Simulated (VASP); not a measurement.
# AcAs (P6_3/mmc) in VASP: single point with PBE

Aim: the single point of AcAs with PBE.

Everything below comes from runs of VASP 6.6.1. Logs are shortened: lines on timing, memory, paths and dates and some standing lists are left out, and cuts for length are marked.

## (1) The cell of the first run

It takes space group P6_3/mmc (No. 194, hexagonal). Conventional cell: a = 4.894 Å, b = 4.894 Å, c = 6.821 Å, α = 90.00°, β = 90.00°, γ = 120.00°. Ac (site symmetry -6m2) has 6 As at 3.30 Å and 6 Ac at 4.43 Å within 4.5 Å. Within 4.3 Å of As (site symmetry -3m) lie 6 Ac at 3.30 Å and 2 As at 3.41 Å.

## (2) Single point, PBE

The input, INCAR:

```
ALGO = Normal
EDIFF = 1E-6
ENCUT = 520
GGA = PE
ISIF = 2
ISMEAR = 0
LASPH = T
LCHARG = F
LREAL = F
LWAVE = F
NBANDS = 24
NELM = 100
PREC = Accurate
SIGMA = 0.05
```

The input, KPOINTS:

```
k-points
0
Gamma
  4 4 4
```

The input, POSCAR:

```
AcAs
1.0
    4.8939569784      0.0000000000      0.0000000000
   -2.4469784892      4.2382910683      0.0000000000
    0.0000000000      0.0000000000      6.8209778942
Ac As
2 2
Direct
    0.3333333333      0.6666666667      0.2500000000
    0.6666666667      0.3333333333      0.7500000000
    0.0000000000      0.0000000000      0.0000000000
    0.0000000000      0.0000000000      0.5000000000
```

Potentials or basis: VASP PAW PBE potentials, release 64 (Ac, As).

The run is started by

```
$ cat potpaw_PBE.64/Ac/POTCAR potpaw_PBE.64/As/POTCAR > POTCAR
$ mpirun -np 1 vasp_std > vasp.out
```

OUTCAR:

```text
EDIFF = 1E-6
   ENCUT = 520
   GGA = PE
   ISIF = 2
   ISMEAR = 0
   LASPH = T
   LREAL = F
   NELM = 100
   PREC = Accurate

 ion  position               nearest neighbor table
   1  0.333  0.667  0.250-   3 3.30   4 3.30   3 3.30   4 3.30   3 3.30   4 3.30
   2  0.667  0.333  0.750-   3 3.30   4 3.30   3 3.30   4 3.30   3 3.30   4 3.30
   3  0.000  0.000  0.000-   1 3.30   2 3.30   1 3.30   2 3.30   2 3.30   1 3.30
   4  0.000  0.000  0.500-   1 3.30   2 3.30   1 3.30   2 3.30   2 3.30   1 3.30

  LATTYP: Found a hexagonal cell.
 ALAT       =     4.8939569784
 C/A-ratio  =     1.3937551810

  Lattice vectors:

 A1 = (   4.8939569784,   0.0000000000,   0.0000000000)
 A2 = (  -2.4469784892,   4.2382910683,   0.0000000000)
 A3 = (   0.0000000000,   0.0000000000,   6.8209778942)

Analysis of symmetry for initial positions (statically):
=====================================================================
 Subroutine PRICEL returns:
 Original cell was already a primitive cell.

 Routine SETGRP: Setting up the symmetry group for a
 hexagonal supercell.

 Subroutine GETGRP returns: Found 24 space group operations
 (whereof 12 operations were pure point group operations)
 out of a pool of 24 trial point group operations.

The static configuration has the point symmetry D_3d.
 The point group associated with its full space group is D_6h.

Analysis of symmetry for dynamics (positions and initial velocities):
=====================================================================
 Subroutine PRICEL returns:
 Original cell was already a primitive cell.

 Routine SETGRP: Setting up the symmetry group for a
 hexagonal supercell.

 Subroutine GETGRP returns: Found 24 space group operations
 (whereof 12 operations were pure point group operations)
 out of a pool of 24 trial point group operations.

The dynamic configuration has the point symmetry D_3d.
 The point group associated with its full space group is D_6h.

 Subroutine INISYM returns: Found 24 space group operations
 (whereof 12 operations are pure point group operations),
 and found     1 'primitive' translations

----------------------------------------------------------------------------------------

                                     Primitive cell

  volume of cell :     141.4808

  direct lattice vectors                    reciprocal lattice vectors
     4.893956978  0.000000000  0.000000000     0.204333631  0.117972077  0.000000000
    -2.446978489  4.238291068  0.000000000     0.000000000  0.235944154  0.000000000
     0.000000000  0.000000000  6.820977894     0.000000000  0.000000000  0.146606545

  length of vectors
     4.893956978  4.893956978  6.820977894     0.235944154  0.235944154  0.146606545

  position of ions in fractional coordinates (direct lattice)
     0.333333333  0.666666667  0.250000000
     0.666666667  0.333333333  0.750000000
     0.000000000  0.000000000  0.000000000
     0.000000000  0.000000000  0.500000000

  ion indices of the primitive-cell ions
   primitive index   ion index
                 1           1
                 2           2
                 3           3
                 4           4

----------------------------------------------------------------------------------------

 KPOINTS: k-points

Automatic generation of k-mesh.
 Grid dimensions read from file:
 generate k-points for:    4    4    4

 Generating k-lattice:

  Cartesian coordinates                     Fractional coordinates (reciprocal lattice)
     0.051083408  0.029493019  0.000000000     0.250000000  0.000000000  0.000000000
     0.000000000  0.058986038  0.000000000     0.000000000  0.250000000  0.000000000
     0.000000000  0.000000000  0.036651636     0.000000000  0.000000000  0.250000000

  Length of vectors
     0.058986038  0.058986038  0.036651636

  Shift w.r.t. Gamma in fractional coordinates (k-lattice)
     0.000000000  0.000000000  0.000000000

 Subroutine IBZKPT returns following result:
 ===========================================

 Found     12 irreducible k-points:

 Following reciprocal coordinates:
            Coordinates               Weight
  0.000000  0.000000  0.000000      1.000000
  0.250000  0.000000  0.000000      6.000000
  0.500000  0.000000  0.000000      3.000000
  0.250000  0.250000  0.000000      6.000000
  0.000000  0.000000  0.250000      2.000000
  0.250000  0.000000  0.250000     12.000000
  0.500000  0.000000  0.250000      6.000000
  0.250000  0.250000  0.250000     12.000000
  0.000000  0.000000  0.500000      1.000000
  0.250000  0.000000  0.500000      6.000000
  0.500000  0.000000  0.500000      3.000000
  0.250000  0.250000  0.500000      6.000000
   k-points           NKPTS =     12   k-points in BZ     NKDIM =     12   number of bands    NBANDS=     24
   number of dos      NEDOS =    301   number of ions     NIONS =      4
   total plane-waves  NPLWV =  69984
   dimension x,y,z NGX =    36 NGY =   36 NGZ =   54
   dimension x,y,z NGXF=    72 NGYF=   72 NGZF=  108
   ions per type =               2   2
   NGX,Y,Z   is equivalent  to a cutoff of  12.23, 12.23, 13.16 a.u.
   NGXF,Y,Z  is equivalent  to a cutoff of  24.46, 24.46, 26.32 a.u.
 SYSTEM =  unknown system
   PREC   = accura    normal or accurate (medium, high low for compatibility)
   ISTART =      0    job   : 0-new  1-cont  2-samecut
   ICHARG =      2    charge: 1-file 2-atom 10-const
   ISPIN  =      1    spin polarized calculation?
   LNONCOLLINEAR =      F non collinear calculations
   LSORBIT =      F    spin-orbit coupling
   LASPH  =      T    aspherical Exc in radial PAW
   ENCUT  =  520.0 eV  38.22 Ry    6.18 a.u.   9.10  9.10 12.68*2*pi/ulx,y,z
   NELM   =    100;   NELMIN=  2; NELMDL= -5     # of ELM steps
   EDIFF  = 0.1E-05   stopping-criterion for ELM
   LREAL  =      F    real-space projection
   EDIFFG = 0.1E-04   stopping-criterion for IOM
   NSW    =      0    number of steps for IOM
   IBRION =     -1    ionic relax: 0-MD 1-quasi-New 2-CG
   NFREE  =      0    steps in history (QN), initial steepest desc. (CG)
   ISIF   =      2    stress and relaxation
   ISYM   =      2    0-nonsym 1-usesym 2-fastsym
   POTIM  = 0.5000    time-step for ionic-motion
   TEBEG  =    0.0;   TEEND  =   0.0 temperature during run
   PSTRESS=    0.0 pullay stress
   NELECT =      32.0000    total number of electrons
   NUPDOWN=      -1.0000    fix difference up-down
   EMIN   =  10.00;   EMAX   =-10.00  energy-range for DOS
[... 5 lines left out ...]
     AMIX     =   0.40;   BMIX     =  1.00
     AMIX_MAG =   1.60;   BMIX_MAG =  1.00
  volume/ion in A,a.u.               =      35.37       238.69
  Fermi-wavevector in a.u.,A,eV,Ry     =   0.997453  1.884912 13.536597  0.994912
  Thomas-Fermi vector in A             =   2.129610
   LORBIT       =      0    0 simple, 1 ext, 2 COOP (PROOUT), +10 PAW based schemes
   GGA     = PE    functional components
   LHFCALC =     F    Hartree Fock is set to
   AEXX    =    0.0000 exact exchange contribution
   IVDW    =     0    specifies the selected vdW correction
   LEPSILON=     F    determine dielectric tensor
   LRPA    =     F    only Hartree local field effects (RPA)
 non-spin polarized calculation
 Gauss-broadening in eV      SIGMA  =   0.05
  energy-cutoff  :      520.00
  volume of cell :      141.48
 maximum number of plane-waves:      3848
   NGX = 19   NGY = 19   NGZ = 25

 number of electron      32.0000000 magnetization

 Free energy of the ion-electron system (eV)
  ---------------------------------------------------
  ext. energy  EPLUGINS =         0.00000000
  ---------------------------------------------------
  free energy    TOTEN  =       -22.34086328 eV

  energy without entropy =      -22.34083912  energy(sigma->0) =      -22.34085120

 E-fermi :   5.1492     XC(G=0):  -9.2057

 val. band max:        5.0303738088   @ k =   0.2500   0.0000   0.0000
 cond. band min:       5.2725193580   @ k =   0.2500   0.2500   0.2500
 fundamental gap:      0.2421455492
 Fermi energy:         5.1491532253

 k-point     1 :       0.0000    0.0000    0.0000
  band No.  band energies     occupation
      1     -30.4535      2.00000
      2     -30.4296      2.00000
      3     -10.5636      2.00000
      4     -10.1390      2.00000
      5     -10.1390      2.00000
      6     -10.0585      2.00000
[... 16 lines left out ...]
     23       7.6774      0.00000
     24       9.7766      0.00000

 k-point     2 :       0.2500    0.0000    0.0000
  band No.  band energies     occupation
      1     -30.4484      2.00000
      2     -30.4306      2.00000
      3     -10.4521      2.00000
      4     -10.3093      2.00000
      5     -10.1954      2.00000
      6     -10.1664      2.00000
[... 16 lines left out ...]
     23       8.5672      0.00000
     24       8.6785      0.00000

 k-point     3 :       0.5000    0.0000    0.0000
  band No.  band energies     occupation
      1     -30.4414      2.00000
      2     -30.4334      2.00000
      3     -10.4902      2.00000
      4     -10.2847      2.00000
      5     -10.2403      2.00000
      6     -10.2363      2.00000
[... 16 lines left out ...]
     23       8.9596      0.00000
     24       9.0199      0.00000

 k-point     4 :       0.2500    0.2500    0.0000
  band No.  band energies     occupation
      1     -30.4414      2.00000
      2     -30.4334      2.00000
      3     -10.4755      2.00000
      4     -10.2954      2.00000
      5     -10.2592      2.00000
      6     -10.1780      2.00000
[... 16 lines left out ...]
     23       8.7088      0.00000
     24       8.9799      0.00000

 k-point     5 :       0.0000    0.0000    0.2500
  band No.  band energies     occupation
      1     -30.4500      2.00000
      2     -30.4331      2.00000
      3     -10.4881      2.00000
      4     -10.1272      2.00000
      5     -10.1272      2.00000
      6     -10.0720      2.00000
[... 127 lines left out ...]
 k-point    10 :       0.2500    0.0000    0.5000
  band No.  band energies     occupation
      1     -30.4395      2.00000
      2     -30.4395      2.00000
      3     -10.3849      2.00000
      4     -10.3849      2.00000
      5     -10.1226      2.00000
      6     -10.1226      2.00000
[... 16 lines left out ...]
     23       8.8396      0.00000
     24       8.8398      0.00000

 k-point    11 :       0.5000    0.0000    0.5000
  band No.  band energies     occupation
      1     -30.4374      2.00000
      2     -30.4374      2.00000
      3     -10.4768      2.00000
      4     -10.4768      2.00000
      5     -10.1463      2.00000
      6     -10.1463      2.00000
[... 16 lines left out ...]
     23       8.9895      0.00000
     24       9.0102      0.00000

 k-point    12 :       0.2500    0.2500    0.5000
  band No.  band energies     occupation
      1     -30.4374      2.00000
      2     -30.4374      2.00000
      3     -10.4223      2.00000
      4     -10.4223      2.00000
      5     -10.2488      2.00000
      6     -10.2488      2.00000
[... 16 lines left out ...]
     23       9.1338      0.00000
     24       9.1340      0.00000

------------------------ aborting loop because EDIFF is reached ----------------------------------------

  FORCE on cell =-STRESS in cart. coord.  units (eV):
  Direction    XX          YY          ZZ          XY          YZ          ZX
  --------------------------------------------------------------------------------------
  -------------------------------------------------------------------------------------
  Total       -5.7737014     -5.7737014      0.4900508      0.0000000      0.0000000      0.0000000
  in kB      -65.3833751    -65.3833751      5.5495038      0.0000000      0.0000000      0.0000000
  external PRESSURE =     -41.7390821 kB  Pullay stress =       0.0000000 kB

 VOLUME and BASIS-vectors are now :
 -----------------------------------------------------------------------------
  energy-cutoff  :      520.00
  volume of cell :      141.48
      direct lattice vectors                 reciprocal lattice vectors
     4.893956978  0.000000000  0.000000000     0.204333631  0.117972077  0.000000000
    -2.446978489  4.238291068  0.000000000     0.000000000  0.235944154  0.000000000
     0.000000000  0.000000000  6.820977894     0.000000000  0.000000000  0.146606545

 POSITION                                       TOTAL-FORCE (eV/Angst)
 -----------------------------------------------------------------------------------
     -0.00000      2.82553      1.70524         0.000000     -0.000000      0.000000
      2.44698      1.41276      5.11573        -0.000000      0.000000      0.000000
      0.00000      0.00000      0.00000        -0.000000     -0.000000      0.000000
      0.00000      0.00000      3.41049        -0.000000     -0.000000      0.000000
 -----------------------------------------------------------------------------------
    total drift:                               -0.000000      0.000000     -0.000000

  FREE ENERGIE OF THE ION-ELECTRON SYSTEM (eV)
  ---------------------------------------------------
  free  energy   TOTEN  =       -22.3408632818 eV

  energy  without entropy=      -22.3408391176  energy(sigma->0) =      -22.34085120
```

Wall time 23 s (1 thread of Intel Xeon 6975P-C (Granite Rapids), shared host); peak memory 0.26 GiB.

Results:

```
Free energy            : -22.3409 eV
Pressure               : -4.2 GPa
Band gap on the k mesh : 0.24 eV (least direct gap 0.26 eV)
```

Levels at points of the mesh, in eV from the valence-band top:
| k point | band 13 | band 14 | band 15 | band 16 | band 17 | band 18 | band 19 | band 20 |
| --- | --- | --- | --- | --- | --- | --- | --- | --- |
| (0.00, 0.00, 0.00) | -2.23 | -1.39 | -1.39 | -0.20 | 1.27 | 1.27 | 1.31 | 1.31 |
| (0.50, 0.00, 0.00) | -2.16 | -1.54 | -1.36 | -0.33 | 1.25 | 2.09 | 2.34 | 2.69 |
| (0.00, 0.00, 0.50) | -1.99 | -1.99 | -1.99 | -1.99 | 1.30 | 1.30 | 2.54 | 2.54 |
| (0.50, 0.00, 0.50) | -1.74 | -1.74 | -1.57 | -1.57 | 0.90 | 0.90 | 2.89 | 2.89 |

Caveat: the stress differs along the axes, from -7 to 1 GPa; spin-orbit coupling is left out, which moves the levels of the heavy elements. A k mesh can miss the band edges.
